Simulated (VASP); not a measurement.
Runs of VASP 6.6.1 on Ni. The structure is that of space group Fm-3m (No. 225), or close to it. The cells are those of the table. 

```tsv
task	level	potentials or basis	U	cell	k mesh	cutoff (eV)	k mesh for the DOS	occupations for the DOS	grid for exact exchange (PRECFOCK)	share of exact exchange	screening parameter	gap on the mesh (eV)	pressure (GPa)	moment (μB)
single point	PBEsol+U	VASP PAW PBE potentials, release 64 (Ni)	Ni d U = 4.0 eV	a = 2.457 Å, angles 60.0°, 1 atom	13 × 13 × 13	520	20 × 20 × 20	tetrahedron	-	-	-	-	-	0.72
vibrations by perturbation theory	PBEsol	VASP PAW PBE potentials, release 64 (Ni)	-	a = 2.457 Å, angles 60.0°, 1 atom	10 × 10 × 10	600	-	-	-	-	-	-	-	(b)
single point	PBEsol	VASP PAW PBE potentials, release 64 (Ni)	-	a = 2.484, b = 2.484, c = 2.410 Å, angles 61.0, 61.0, 58.0°, 1 atom	13 × 13 × 13	600	-	-	-	-	-	none	(a)	0.62
single point	PBEsol	VASP PAW PBE potentials, release 64 (Ni)	-	a = 2.470, b = 2.470, c = 2.433 Å, angles 60.5, 60.5, 59.0°, 1 atom	13 × 13 × 13	600	-	-	-	-	-	none	-2.4	0.62
single point	HSE06	VASP PAW PBE potentials, release 64 (Ni_sv_GW)	-	a = 2.482 Å, angles 60.0°, 1 atom	7 × 7 × 7	510	-	-	Normal	0.25	0.2079 1/Å	none	-3.8	0.99
```

Alike in all rows: spin collinear, ferromagnetic start; smearing fermi-dirac 0.05 eV.

Task: Estimate the missing entries.

Result: (a) -2.2; (b) 0.70.

Caveats: some runs use coarse meshes; the PAW data sets were made with another functional, which shifts forces and pressure a little; the U is typed as a test and isn't derived for this compound (at least some runs); the cell stands under pressure or tension, which shifts response properties (at least some runs); the stress differs along the axes, from -8 to 1 GPa (at least some runs).

A gap of «none» marks levels without a gap at the run's occupations.

The runs don't all hold the same shells in valence.

Run times: 5 timed runs behind this needed 53 s to 75 min of wall time each (median 55 s), on one MPI rank of various AMD EPYC and Intel Xeon processors. For example: PBEsol single point (2 runs), 53 to 54 s each; PBEsol phonon run, 55 s; HSE06 single point, 75 min. Launch command: `mpirun -np 1 vasp_std > vasp.out`. The times give a sense of scale, and aren't a controlled comparison. The hosts were shared with other jobs, which can slow a run.
